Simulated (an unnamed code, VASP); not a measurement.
## Two plane-wave programs on ScAlC6N6

Contents of INCAR:

```
  PREC = Accurate
  ENCUT = 1330
  EDIFF = 1E-6
  ISMEAR = 0
  SIGMA = 0.02
  LREAL = False
  LASPH = True
  NELM = 120
  ALGO = Normal
  ISIF = 2
  LWAVE = False
  LCHARG = False
  GGA = PE
  NBANDS = 47
  GGA_COMPAT = False
```

The input KPOINTS:

```
regular mesh
0
Gamma
  4 4 4
```

Contents of POSCAR:

```
ScAlC6N6
1.0
    0.0000000000      5.4684547740      5.4684547740
    5.4684547740      0.0000000000      5.4684547740
    5.4684547740      5.4684547740      0.0000000000
Sc Al C N
1 1 6 6
Direct
    0.0000000000      0.0000000000      0.0000000000
    0.5000000000      0.5000000000      0.5000000000
    0.7871547782      0.2128452218      0.2128452218
    0.2128452218      0.7871547782      0.2128452218
    0.2128452218      0.2128452218      0.7871547782
    0.2128452218      0.7871547782      0.7871547782
    0.7871547782      0.2128452218      0.7871547782
    0.7871547782      0.7871547782      0.2128452218
    0.6807169540      0.3192830460      0.3192830460
    0.3192830460      0.6807169540      0.3192830460
    0.3192830460      0.3192830460      0.6807169540
    0.3192830460      0.6807169540      0.6807169540
    0.6807169540      0.3192830460      0.6807169540
    0.6807169540      0.6807169540      0.3192830460
```

Input for the unnamed code:

```yaml
crystal:
  lattice:
    - [0.0, 5.468454774, 5.468454774]
    - [5.468454774, 0.0, 5.468454774]
    - [5.468454774, 5.468454774, 0.0]
  atoms:
    - { symbol: Sc, position: [0.0, 0.0, 0.0] }
    - { symbol: Al, position: [0.5, 0.5, 0.5] }
    - { symbol: C, position: [0.7871547782, 0.2128452218, 0.2128452218] }
    - { symbol: C, position: [0.2128452218, 0.7871547782, 0.2128452218] }
    - { symbol: C, position: [0.2128452218, 0.2128452218, 0.7871547782] }
    - { symbol: C, position: [0.2128452218, 0.7871547782, 0.7871547782] }
    - { symbol: C, position: [0.7871547782, 0.2128452218, 0.7871547782] }
    - { symbol: C, position: [0.7871547782, 0.7871547782, 0.2128452218] }
    - { symbol: "N", position: [0.680716954, 0.319283046, 0.319283046] }
    - { symbol: "N", position: [0.319283046, 0.680716954, 0.319283046] }
    - { symbol: "N", position: [0.319283046, 0.319283046, 0.680716954] }
    - { symbol: "N", position: [0.319283046, 0.680716954, 0.680716954] }
    - { symbol: "N", position: [0.680716954, 0.319283046, 0.680716954] }
    - { symbol: "N", position: [0.680716954, 0.680716954, 0.319283046] }
basis:
  ecutwfc: 420
kpoints:
  mp_grid: { grid: [4, 4, 4] }
  band_path:
    path:
      - [[0.0, 0.0, 0.0], [0.5, 0.0, 0.5], [0.625, 0.25, 0.625]]
      - [[0.375, 0.375, 0.75], [0.0, 0.0, 0.0], [0.5, 0.5, 0.5], [0.5, 0.25, 0.75], [0.5, 0.0, 0.5]]
    npoints: 10
hamiltonian:
  xc: pbe
scf:
  occupations: { method: gaussian, width: 0.02 }
  n_extra_bands: 35
output:
  forces: true
  stress: true
  eigenvalues: true
  populations: true
  dos: { projected: true, de: 0.02, nscf_kmesh: { grid: [6, 6, 6] } }
  bader: false
  write_density: true
  write_potential: true
  elf: true
  volumetric_format: npy
```

Alike in both runs: task single point; functional PBE; k mesh 4 × 4 × 4; occupations gaussian, width 0.02 eV; no spin polarisation.

|  | VASP | unnamed code |
| --- | --- | --- |
| version | VASP 6.6.1 | unnamed code |
| potentials or method | VASP PAW PBE potentials, release 64 (Sc_sv, Al, C_h, N_h) | scalar-relativistic, plane waves, PAW |
| plane-wave cutoff (eV) | 1330 | 420 |
| valence electrons in the cell | 68 | 68 |

```csv
,VASP,unnamed code,unnamed code less VASP
gap on the k mesh at the Fermi level (eV),4.01,4.01,+0.006
least direct gap on the mesh (eV),4.01,4.02,+0.006
pressure (GPa),0.0,0.0,+0.04
rms of the force components (eV/Å),0.012,0.000,-0.0116
```

Atom by atom the forces differ by 0.013 eV/Å (rms over components). The unnamed code's warnings: xc potential rough in thin density.

How long it took:

- unnamed code: 19 s of wall time on 1 thread of an AMD EPYC 9R45 (Zen 5), started by `dft run input.yaml --threads 1 --pin off --max-ram 2560MiB --backend cpu --events-out ev --progress --plain --runs-dir out`.

Each run was timed once on a host shared with other jobs, which can slow it. A time includes anything else that the run computed. The unnamed code was a development build.
